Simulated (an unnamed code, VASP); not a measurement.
# Two plane-wave programs on CsP2

File INCAR:

```
ALGO     = Normal         # electronic algorithm
EDIFF    = 1E-6           # SCF threshold, eV
EDIFFG   = -0.04          # ionic threshold
ENCUT    = 600            # plane-wave cutoff, eV
GGA      = PE             # functional
IBRION   = 2              # ionic algorithm
ISIF     = 3              # what is computed and relaxed
ISMEAR   = 0              # smearing method
LASPH    = T              # aspherical terms in the spheres
LCHARG   = F              # write CHGCAR
LREAL    = F              # projectors in reciprocal space
LWAVE    = F              # write WAVECAR
NELM     = 80             # most SCF steps
NSW      = 90             # ionic steps
PREC     = Accurate       # precision mode
SIGMA    = 0.1            # smearing width, eV
```

Contents of KPOINTS:

```
k-points
0
Gamma
  4 4 4
```

Contents of POSCAR:

```
CsP2
1.0
    4.7242474627      0.0000000000      0.0000000000
    0.0000000000      4.8521088025      0.0000000000
    0.0000000000      0.0000000000      6.9655404511
Cs P
2 4
Direct
    0.0000000000      0.5000000000      0.7500000000
    0.0000000000      0.5000000000      0.2500000000
    0.2576936655      0.2500000000      0.5000000000
    0.7423063345      0.7500000000      0.5000000000
    0.2576936655      0.7500000000      0.0000000000
    0.7423063345      0.2500000000      0.0000000000
```

Input for the unnamed code:

```yaml
crystal:
  lattice:
    - [4.7242474627, 0.0, 0.0]
    - [0.0, 4.8521088025, 0.0]
    - [0.0, 0.0, 6.9655404511]
  atoms:
    - { symbol: Cs, position: [0.0, 0.5, 0.75] }
    - { symbol: Cs, position: [0.0, 0.5, 0.25] }
    - { symbol: P, position: [0.2576936655, 0.25, 0.5] }
    - { symbol: P, position: [0.7423063345, 0.75, 0.5] }
    - { symbol: P, position: [0.2576936655, 0.75, 0.0] }
    - { symbol: P, position: [0.7423063345, 0.25, 0.0] }
basis:
  ecutwfc: 420
kpoints:
  mp_grid: { grid: [4, 4, 4] }
hamiltonian:
  xc: pbe
scf:
  occupations: { method: gaussian, width: 0.1 }
  lower_state_search: "off"
output:
  forces: true
  stress: true
  eigenvalues: true
relax:
  adjacent_minimum: "off"
  f_tol: 0.04
  max_steps: 70
  cell: { stress_tol: 0.4 }
```

Alike in both runs: task relaxation of cell and atoms; functional PBE; k mesh 4 × 4 × 4; occupations gaussian, width 0.1 eV; no spin polarisation.

|  | VASP | unnamed code |
| --- | --- | --- |
| version | VASP 6.6.1 | unnamed code |
| potentials or method | VASP PAW PBE potentials, release 64 (Cs_sv, P) | scalar-relativistic, plane waves, PAW |
| plane-wave cutoff (eV) | 600 | 420 |
| valence electrons in the cell | 38 | 38 |

VASP gave:

```
gap on the k mesh at the Fermi level, each at its own relaxed structure (eV)  : none
relaxed volume (Å³/atom)                                                      : 36.68
relaxed length of the cell vector where the two differ most in proportion (Å) : 5.778
```

Task: Estimate the unnamed code's values.

Result: gap on the k mesh at the Fermi level, each at its own relaxed structure (eV): none; relaxed volume (Å³/atom): 36.72; relaxed length of the cell vector where the two differ most in proportion (Å): 5.802.

A gap of «none» marks a metal or a gap that the smearing closes.

Spin-orbit coupling is off throughout. Noted on VASP's run: the volume moved by over 15 %.

Cost of the runs:

|  | unnamed code | VASP |
| --- | --- | --- |
| wall time | 260 s | not given |
| run on | 1 thread | 1 core |
| processor | Arm Neoverse V1 | Intel Xeon 6975P-C (Granite Rapids) |
| launch command | `dft run input.yaml --threads 1 --pin off --max-ram 2560MiB --backend cpu --events-out ev --progress --plain --runs-dir out` | `mpirun -np 1 vasp_std > vasp.out` |

Each time is that of a single run on a host shared with other jobs, which can slow it. The unnamed code's time covers its whole relaxation, of 27 steps. The unnamed code was a development build. These times show the scale of the cost.
